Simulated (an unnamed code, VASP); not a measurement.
Pb in VASP and in the unnamed code

File INCAR:

```
SYSTEM = Pb
PREC = Accurate
ENCUT = 520
EDIFF = 1E-7
ISMEAR = -1
SIGMA = 0.1
LREAL = .False.
LASPH = .True.
NELM = 80
ALGO = Normal
ISIF = 2
LWAVE = .False.
LCHARG = .False.
GGA = CA
NBANDS = 21
```

File KPOINTS:

```
Automatic mesh
0
Gamma
  12 12 7
  0 0 0
```

File POSCAR:

```
Pb
1.0
    3.3426191308      0.0000000000      0.0000000000
   -1.6713095654      2.8947930824      0.0000000000
    0.0000000000      0.0000000000      5.4886952430
Pb
2
Direct
    0.3333333333      0.6666666667      0.2500000000
    0.6666666667      0.3333333333      0.7500000000
```

Input for the unnamed code:

```yaml
crystal:
  lattice:
    - [3.3426191308, 0.0, 0.0]
    - [-1.6713095654, 2.8947930824, 0.0]
    - [0.0, 0.0, 5.488695243]
  atoms:
    - { symbol: Pb, position: [0.3333333333, 0.6666666667, 0.25] }
    - { symbol: Pb, position: [0.6666666667, 0.3333333333, 0.75] }
hamiltonian:
  xc: lda
  pseudopotentials:
    kind: paw
    paw:
      Pb: "pseudopotentials/Pb.paw"
basis:
  ecutwfc: 420
  fft_grid_basis: typed
kpoints:
  mp_grid: { grid: [12, 12, 7], shift: [0, 0, 0] }
magnetization:
  spin_polarized: false
scf:
  occupations: { method: fermi_dirac, width: 0.1 }
  lower_state_search: "off"
output:
  stress: true
```

Alike in both runs: task single point; functional LDA; k mesh 12 × 12 × 7; occupations fermi-dirac, width 0.1 eV; no spin polarisation.

```csv
,VASP,unnamed code
version,VASP 6.6.1,unnamed code
potentials or method,"VASP PAW LDA potentials, release 64 (Pb_d), cutoff 520 eV","plane waves (420 eV) with PAW, scalar-relativistic"
valence electrons in the cell,28,28
```

```tsv
	VASP	unnamed code	unnamed code less VASP
pressure (GPa)	5.7	5.6	-0.11
traceless stress, the component that is largest in VASP (GPa)	-0.39	-0.32	+0.072
```

LDA's correlation is that of Perdew and Zunger in VASP and of Perdew and Wang (1992) in the unnamed code.

Spin-orbit coupling is off throughout.
